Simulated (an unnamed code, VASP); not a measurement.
Two plane-wave programs on BeZn2Te3

INCAR

```
PREC     = Accurate       # precision mode
ENCUT    = 600            # plane-wave cutoff, eV
EDIFF    = 1E-7           # SCF threshold, eV
ISMEAR   = 0              # smearing method
SIGMA    = 0.2            # smearing width, eV
LREAL    = False          # projectors in reciprocal space
LASPH    = True           # aspherical terms in the spheres
NELM     = 120            # most SCF steps
ALGO     = Normal         # electronic algorithm
ISIF     = 3              # what is computed and relaxed
LWAVE    = False          # write WAVECAR
LCHARG   = False          # write CHGCAR
GGA      = PE             # functional
IBRION   = 2              # ionic algorithm
NSW      = 36             # ionic steps
EDIFFG   = -0.08          # ionic threshold
GGA_COMPAT= False        
NELMIN   = 4
```

KPOINTS

```
Automatic mesh
0
Gamma
  5 5 5
```

File POSCAR:

```
BeZn2Te3
1.0
   -2.0850000000      6.2600000000      2.9500000000
    2.0850000000     -6.2600000000      2.9500000000
    2.0850000000      6.2600000000     -2.9500000000
Be Zn Te
1 2 3
Direct
    0.0000000000      0.0000000000      0.0000000000
    0.3333300000      0.0000000000      0.3333300000
    0.6666700000      0.0000000000      0.6666700000
    0.0833300000      0.2500000000      0.8333300000
    0.4166700000      0.2500000000      0.1666700000
    0.7500000000      0.2500000000      0.5000000000
```

Input for the unnamed code:

```yaml
crystal:
  lattice:
    - [-2.085, 6.26, 2.95]
    - [2.085, -6.26, 2.95]
    - [2.085, 6.26, -2.95]
  atoms:
    - { symbol: Be, position: [0.0, 0.0, 0.0] }
    - { symbol: Zn, position: [0.33333, 0.0, 0.33333] }
    - { symbol: Zn, position: [0.66667, 0.0, 0.66667] }
    - { symbol: Te, position: [0.08333, 0.25, 0.83333] }
    - { symbol: Te, position: [0.41667, 0.25, 0.16667] }
    - { symbol: Te, position: [0.75, 0.25, 0.5] }
basis:
  ecutwfc: 420
kpoints:
  mp_grid: { grid: [5, 5, 5] }
hamiltonian:
  xc: pbe
scf:
  occupations: { method: gaussian, width: 0.2 }
  lower_state_search: "off"
output:
  forces: true
  stress: true
  eigenvalues: true
relax:
  adjacent_minimum: "off"
  f_tol: 0.08
  max_steps: 16
  cell: { stress_tol: 0.8 }
```

Alike in both runs: task relaxation of cell and atoms; functional PBE; k mesh 5 × 5 × 5; occupations gaussian, width 0.2 eV; no spin polarisation.

|  | VASP | unnamed code |
| --- | --- | --- |
| version | VASP 6.6.1 | unnamed code |
| potentials or method | VASP PAW PBE potentials, release 64 (Be, Zn, Te) | scalar-relativistic, plane waves, PAW |
| plane-wave cutoff (eV) | 600 | 420 |
| valence electrons in the cell | 44 | 74 |

```tsv
	VASP	unnamed code	unnamed code less VASP
gap on the k mesh at the Fermi level, each at its own relaxed structure (eV)	1.72	1.73	+0.006
relaxed volume (Å³/atom)	27.14	27.05	-0.091
relaxed length of the cell vector where the two differ most in proportion (Å)	7.355	7.348	-0.0070
```

VASP's potentials hold 44 valence electrons a cell and the unnamed code's 74, so a difference there can come from the potentials and not from the codes.

Spin-orbit coupling is off throughout.

How long it took:

|  | unnamed code | VASP |
| --- | --- | --- |
| wall time | 135 s | not given |
| run on | 1 thread | 1 core |
| processor | Intel Xeon at 2.5 GHz (Skylake/Cascade Lake) | virtual AMD Turin |
| launch command | `dft run input.yaml --threads 1 --pin off --max-ram 2560MiB --backend cpu --events-out ev --progress --plain --runs-dir out` | `mpirun -np 1 vasp_std > vasp.out` |

Each run was timed once on a host shared with other jobs, which can slow it. The unnamed code's time covers its whole relaxation, of 4 steps. The unnamed code was a development build. These times show the scale of the cost.
